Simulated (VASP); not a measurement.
# Rh (Pm-3m) in VASP: single point with PBEsol

Aim: the single point of Rh with PBEsol.

Everything below comes from runs of VASP 6.6.1. Logs are shortened: lines on timing, memory, paths and dates and some standing lists are left out, and cuts for length are marked.

## 1. The cell of the first run

The structure is cubic, space group Pm-3m (No. 221). The conventional cell has a = 3.227 Å, b = 3.227 Å, c = 3.227 Å, α = 90.00°, β = 90.00°, γ = 90.00°. Rh (site symmetry m-3m) has 6 Rh at 3.23 Å within 4.2 Å.

## 2. Single point, PBEsol

The input, INCAR:

```
PREC = Accurate
ENCUT = 500
EDIFF = 1E-6
ISMEAR = -1
SIGMA = 0.15
LREAL = F
LASPH = T
NELM = 120
ALGO = Normal
ISIF = 2
LWAVE = F
LCHARG = T
GGA = PS
LELF = T
LVHAR = T
NBANDS = 14
GGA_COMPAT = F
```

The input, KPOINTS:

```
Automatic mesh
0
Gamma
  7 7 7
```

The input, POSCAR:

```
Rh
1.0
    3.2270000000      0.0000000000      0.0000000000
    0.0000000000      3.2270000000      0.0000000000
    0.0000000000      0.0000000000      3.2270000000
Rh
1
Direct
    0.5000000000      0.5000000000      0.5000000000
```

Potentials or basis: VASP PAW PBE potentials, release 64 (Rh_pv).

Started as:

```
$ cat potpaw_PBE.64/Rh_pv/POTCAR > POTCAR
$ mpirun -np 1 vasp_std > vasp.out
```

OUTCAR:

```text
PREC = Accurate
   ENCUT = 500
   EDIFF = 1E-6
   ISMEAR = -1
   LREAL = F
   LASPH = T
   NELM = 120
   ISIF = 2
   GGA = PS

 ion  position               nearest neighbor table
   1  0.500  0.500  0.500-

  LATTYP: Found a simple cubic cell.
 ALAT       =     3.2270000000

  Lattice vectors:

 A1 = (   3.2270000000,   0.0000000000,   0.0000000000)
 A2 = (   0.0000000000,   3.2270000000,   0.0000000000)
 A3 = (   0.0000000000,   0.0000000000,   3.2270000000)

Analysis of symmetry for initial positions (statically):
=====================================================================
 Subroutine PRICEL returns:
 Original cell was already a primitive cell.

 Routine SETGRP: Setting up the symmetry group for a
 simple cubic supercell.

 Subroutine GETGRP returns: Found 48 space group operations
 (whereof 48 operations were pure point group operations)
 out of a pool of 48 trial point group operations.

The static configuration has the point symmetry O_h .

Analysis of symmetry for dynamics (positions and initial velocities):
=====================================================================
 Subroutine PRICEL returns:
 Original cell was already a primitive cell.

 Routine SETGRP: Setting up the symmetry group for a
 simple cubic supercell.

 Subroutine GETGRP returns: Found 48 space group operations
 (whereof 48 operations were pure point group operations)
 out of a pool of 48 trial point group operations.

The dynamic configuration has the point symmetry O_h .

 Subroutine INISYM returns: Found 48 space group operations
 (whereof 48 operations are pure point group operations),
 and found     1 'primitive' translations

----------------------------------------------------------------------------------------

                                     Primitive cell

  volume of cell :      33.6045

  direct lattice vectors                    reciprocal lattice vectors
     3.227000000  0.000000000  0.000000000     0.309885342  0.000000000  0.000000000
     0.000000000  3.227000000  0.000000000     0.000000000  0.309885342  0.000000000
     0.000000000  0.000000000  3.227000000     0.000000000  0.000000000  0.309885342

  length of vectors
     3.227000000  3.227000000  3.227000000     0.309885342  0.309885342  0.309885342

  position of ions in fractional coordinates (direct lattice)
     0.500000000  0.500000000  0.500000000

  ion indices of the primitive-cell ions
   primitive index   ion index
                 1           1

----------------------------------------------------------------------------------------

 KPOINTS: Automatic mesh

Automatic generation of k-mesh.
 Grid dimensions read from file:
 generate k-points for:    7    7    7

 Generating k-lattice:

  Cartesian coordinates                     Fractional coordinates (reciprocal lattice)
     0.044269335  0.000000000  0.000000000     0.142857143  0.000000000  0.000000000
     0.000000000  0.044269335  0.000000000     0.000000000  0.142857143  0.000000000
     0.000000000  0.000000000  0.044269335     0.000000000  0.000000000  0.142857143

  Length of vectors
     0.044269335  0.044269335  0.044269335

  Shift w.r.t. Gamma in fractional coordinates (k-lattice)
     0.000000000  0.000000000  0.000000000

 Subroutine IBZKPT returns following result:
 ===========================================

 Found     20 irreducible k-points:

 Following reciprocal coordinates:
            Coordinates               Weight
  0.000000  0.000000  0.000000      1.000000
  0.142857  0.000000  0.000000      6.000000
  0.285714  0.000000  0.000000      6.000000
  0.428571  0.000000  0.000000      6.000000
  0.142857  0.142857  0.000000     12.000000
  0.285714  0.142857  0.000000     24.000000
[... 12 lines left out ...]
  0.428571  0.428571  0.285714     24.000000
  0.428571  0.428571  0.428571      8.000000
   k-points           NKPTS =     20   k-points in BZ     NKDIM =     20   number of bands    NBANDS=     14
   number of dos      NEDOS =    301   number of ions     NIONS =      1
   total plane-waves  NPLWV =  13824
   dimension x,y,z NGX =    24 NGY =   24 NGZ =   24
   dimension x,y,z NGXF=    48 NGYF=   48 NGZF=   48
   ions per type =               1
   NGX,Y,Z   is equivalent  to a cutoff of  12.36, 12.36, 12.36 a.u.
   NGXF,Y,Z  is equivalent  to a cutoff of  24.73, 24.73, 24.73 a.u.
 SYSTEM =  unknown system
   PREC   = accura    normal or accurate (medium, high low for compatibility)
   ISTART =      0    job   : 0-new  1-cont  2-samecut
   ICHARG =      2    charge: 1-file 2-atom 10-const
   ISPIN  =      1    spin polarized calculation?
   LNONCOLLINEAR =      F non collinear calculations
   LSORBIT =      F    spin-orbit coupling
   LASPH  =      T    aspherical Exc in radial PAW
   ENCUT  =  500.0 eV  36.75 Ry    6.06 a.u.   5.88  5.88  5.88*2*pi/ulx,y,z
   NELM   =    120;   NELMIN=  2; NELMDL= -5     # of ELM steps
   EDIFF  = 0.1E-05   stopping-criterion for ELM
   LREAL  =      F    real-space projection
   EDIFFG = 0.1E-04   stopping-criterion for IOM
   NSW    =      0    number of steps for IOM
   IBRION =     -1    ionic relax: 0-MD 1-quasi-New 2-CG
   NFREE  =      0    steps in history (QN), initial steepest desc. (CG)
   ISIF   =      2    stress and relaxation
   ISYM   =      2    0-nonsym 1-usesym 2-fastsym
   POTIM  = 0.5000    time-step for ionic-motion
   TEBEG  =    0.0;   TEEND  =   0.0 temperature during run
   PSTRESS=    0.0 pullay stress
   NELECT =      15.0000    total number of electrons
   NUPDOWN=      -1.0000    fix difference up-down
   EMIN   =  10.00;   EMAX   =-10.00  energy-range for DOS
   EFERMI =   0.00;   METHOD = LEGACY
   ISMEAR =    -1;   SIGMA  =   0.15  broadening in eV -4-tet -1-fermi 0-gaus
   EFERMI_NEDOS =   21; number of points for ismear=-14 and -15
   IALGO  =     38    algorithm
   IMIX   =      4    mixing-type and parameters
     AMIX     =   0.40;   BMIX     =  1.00
     AMIX_MAG =   1.60;   BMIX_MAG =  1.00
  volume/ion in A,a.u.               =      33.60       226.77
  Fermi-wavevector in a.u.,A,eV,Ry     =   1.251141  2.364314 21.297934  1.565354
  Thomas-Fermi vector in A             =   2.385102
   LORBIT       =      0    0 simple, 1 ext, 2 COOP (PROOUT), +10 PAW based schemes
   GGA     = PS    functional components
   LHFCALC =     F    Hartree Fock is set to
   AEXX    =    0.0000 exact exchange contribution
   IVDW    =     0    specifies the selected vdW correction
   LEPSILON=     F    determine dielectric tensor
   LRPA    =     F    only Hartree local field effects (RPA)
 non-spin polarized calculation
  energy-cutoff  :      500.00
  volume of cell :       33.60
 maximum number of plane-waves:       870
 NGX is ok and might be reduce to    24
   NGX = 11   NGY = 11   NGZ = 11

 number of electron      15.0000006 magnetization

 Free energy of the ion-electron system (eV)
  ---------------------------------------------------
  ext. energy  EPLUGINS =         0.00000000
  ---------------------------------------------------
  free energy    TOTEN  =        -4.63630088 eV

  energy without entropy =       -4.32247310  energy(sigma->0) =       -4.47938699

 E-fermi :   1.3624     XC(G=0):  -9.1053

 val. band max:        1.3341837993   @ k =   0.4286   0.1429   0.1429
 cond. band min:       1.3796470826   @ k =   0.2857   0.1429   0.1429
 fundamental gap:      0.0454632833
 Fermi energy:         1.3623681406

 k-point     1 :       0.0000    0.0000    0.0000
  band No.  band energies     occupation
      1     -43.7166      2.00000
      2     -43.7166      2.00000
      3     -43.7166      2.00000
      4      -1.7627      2.00000
      5      -0.3897      1.99998
      6      -0.3897      1.99998
      7       1.5172      0.52527
      8       1.5172      0.52527
      9       1.5172      0.52527
     10      13.0561      0.00000
     11      13.0561      0.00000
     12      13.0561      0.00000
     13      16.6991      0.00000
     14      17.0082      0.00000

 k-point     2 :       0.1429    0.0000    0.0000
  band No.  band energies     occupation
      1     -43.7262      2.00000
      2     -43.7159      2.00000
      3     -43.7159      2.00000
      4      -1.4538      2.00000
      5      -0.3541      1.99998
      6      -0.2016      1.99994
      7       1.3942      0.89434
      8       1.3942      0.89434
      9       1.5274      0.49933
     10      10.6747      0.00000
     11      13.5132      0.00000
     12      13.5132      0.00000
     13      16.8752      0.00000
     14      16.8830      0.00000

 k-point     3 :       0.2857    0.0000    0.0000
  band No.  band energies     occupation
      1     -43.7477      2.00000
      2     -43.7143      2.00000
      3     -43.7143      2.00000
      4      -0.8032      2.00000
      5      -0.2726      1.99996
      6       0.5347      1.99200
      7       1.1343      1.64114
      8       1.1343      1.64114
      9       1.5504      0.44408
     10       7.4809      0.00000
     11      14.7231      0.00000
     12      14.7231      0.00000
     13      16.5649      0.00000
     14      16.9824      0.00000
[... 256 lines left out ...]
 k-point    19 :       0.4286    0.4286    0.2857
  band No.  band energies     occupation
      1     -43.7581      2.00000
      2     -43.7580      2.00000
      3     -43.7398      2.00000
      4      -0.0859      1.99987
      5       0.3307      1.99794
      6       0.3569      1.99755
      7       1.1189      1.67053
      8       1.8268      0.08655
      9       5.7580      0.00000
     10       7.6935      0.00000
     11       8.9110      0.00000
     12      11.2755      0.00000
     13      13.7371      0.00000
     14      15.4253      0.00000

 k-point    20 :       0.4286    0.4286    0.4286
  band No.  band energies     occupation
      1     -43.7567      2.00000
      2     -43.7565      2.00000
      3     -43.7565      2.00000
      4       0.0025      1.99977
      5       0.0628      1.99965
      6       0.0628      1.99965
      7       1.8490      0.07509
      8       1.8490      0.07509
      9       7.1046      0.00000
     10       8.8504      0.00000
     11       8.8504      0.00000
     12      11.0503      0.00000
     13      12.6227      0.00000
     14      13.9188      0.00000

------------------------ aborting loop because EDIFF is reached ----------------------------------------

  FORCE on cell =-STRESS in cart. coord.  units (eV):
  Direction    XX          YY          ZZ          XY          YZ          ZX
  --------------------------------------------------------------------------------------
  -------------------------------------------------------------------------------------
  Total       -4.2674069     -4.2674069     -4.2674069     -0.0000000      0.0000000     -0.0000000
  in kB     -203.4593934   -203.4593934   -203.4593934     -0.0000000      0.0000000     -0.0000000
  external PRESSURE =    -203.4593934 kB  Pullay stress =       0.0000000 kB

 VOLUME and BASIS-vectors are now :
 -----------------------------------------------------------------------------
  energy-cutoff  :      500.00
  volume of cell :       33.60
      direct lattice vectors                 reciprocal lattice vectors
     3.227000000  0.000000000  0.000000000     0.309885342  0.000000000  0.000000000
     0.000000000  3.227000000  0.000000000     0.000000000  0.309885342  0.000000000
     0.000000000  0.000000000  3.227000000     0.000000000  0.000000000  0.309885342

 POSITION                                       TOTAL-FORCE (eV/Angst)
 -----------------------------------------------------------------------------------
      1.61350      1.61350      1.61350         0.000000      0.000000      0.000000
 -----------------------------------------------------------------------------------
    total drift:                                0.000000     -0.000000     -0.000000

  FREE ENERGIE OF THE ION-ELECTRON SYSTEM (eV)
  ---------------------------------------------------
  free  energy   TOTEN  =        -4.6363008817 eV

  energy  without entropy=       -4.3224731030  energy(sigma->0) =       -4.47938699
```

Run time: 11 s. Hardware: 1 thread of Intel Xeon 8259CL, shared host; peak memory 0.14 GiB.

Results:

```
Free energy : -4.6363 eV
Pressure    : -20.3 GPa
```

Levels at points of the mesh, in eV from the Fermi level:
```csv
k point,band 5,band 6,band 7,band 8,band 9,band 10,band 11,band 12
"(0.00, 0.00, 0.00)",-1.75,-1.75,0.15,0.15,0.15,11.69,11.69,11.69
```

Caveat: the PAW data sets were made with another functional, which shifts forces and pressure a little.
